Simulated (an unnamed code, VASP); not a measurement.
# One calculation of PtSe2, two programs

```
Pt Se
1.0
     3.75156    0.00000    0.00000
    -1.87578    3.24895    0.00000
     0.06501    0.00000    6.50133
Pt Se
1 2
Direct
  0.00000 0.00000 0.00000
  0.67014 0.33333 0.79901
  0.32986 0.66667 0.20099
```

Change from the starting cell: shear of c along a, cell held, atoms relaxed: +1.0 %.

Alike in both runs: functional PBE; k mesh 12 × 12 × 4; occupations gaussian, width 0.02 eV; no spin polarisation.

The unnamed code relaxed the structure, and its values are those at the end. VASP's run is a single point on that final structure, the one shown.

|  | VASP | unnamed code |
| --- | --- | --- |
| version | VASP 6.6.1 | unnamed code |
| potentials or method | VASP PAW PBE potentials, release 64 (Pt, Se) | scalar-relativistic, plane waves, PAW |
| plane-wave cutoff (eV) | 520 | 420 |
| valence electrons in the cell | 22 | 50 |

The unnamed code gave:

* gap on the k mesh at the Fermi level (eV): 0.88
* least direct gap on the mesh (eV): 1.03
* pressure (GPa): 0.0

Question: Estimate VASP's values.

Answer: gap on the k mesh at the Fermi level (eV): 0.87; least direct gap on the mesh (eV): 1.02; pressure (GPa): 0.0.

VASP's potentials hold 22 valence electrons a cell and the unnamed code's 50, so a difference there can come from the potentials and not from the codes. The unnamed code's warnings: stress scf threshold loose.

Neither program's run includes spin-orbit coupling.

Run times:

- unnamed code: 77 s of wall time on 1 thread of an Intel Xeon Platinum 8375C (Ice Lake), started by `dft run input.yaml --threads 1 --pin off --max-ram 2560MiB --backend cpu --events-out ev --progress --plain --runs-dir out`.

Each run was timed once on a host shared with other jobs, which can slow it. The unnamed code's time covers its whole relaxation, of 3 steps. The unnamed code was a development build.
